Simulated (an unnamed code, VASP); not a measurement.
# Two plane-wave programs on CaO

```xyz
4
Lattice="1.8629 1.0755 5.9797 -1.8629 1.0755 5.9797 0.0000 -2.1511 5.9797" Properties=species:S:1:pos:R:3 pbc="T T T"
Ca    0.0000    0.0000   17.9280
Ca    0.0000    0.0000    8.9584
O     0.0000    0.0000    6.7382
O     0.0000    0.0000   15.7078
```

Alike in both runs: task relaxation of cell and atoms; functional r2SCAN; k mesh 6 × 6 × 6; occupations gaussian, width 0.02 eV; no spin polarisation.

|  | VASP | unnamed code |
| --- | --- | --- |
| version | VASP 6.6.1 | unnamed code |
| potentials or method | VASP PAW PBE potentials, release 64 (Ca_sv, O) | scalar-relativistic, plane waves, PAW |
| plane-wave cutoff (eV) | 600 | 500 |
| valence electrons in the cell | 32 | 32 |

|  | VASP | unnamed code | unnamed code less VASP |
| --- | --- | --- | --- |
| gap on the k mesh at the Fermi level, each at its own relaxed structure (eV) | 3.70 | 3.76 | +0.061 |
| relaxed volume (Å³/atom) | 17.89 | 17.71 | -0.186 |
| relaxed length of the cell vector where the two differ most in proportion (Å) | 6.403 | 6.389 | -0.0134 |

VASP's potentials were made for PBE, not for r2SCAN. The unnamed code's warnings: structure snapped to symmetry.

Cost of the runs:

- unnamed code: 96 s of wall time on 1 thread of an Intel Xeon at 2.5 GHz (Skylake/Cascade Lake), started by `dft run input.yaml --threads 1 --pin off --max-ram 2560MiB --backend cpu --events-out ev --progress --plain --runs-dir out`.

Each run was timed once on a host shared with other jobs, which can slow it. The unnamed code's time covers its whole relaxation, of 4 steps. The unnamed code was a development build.
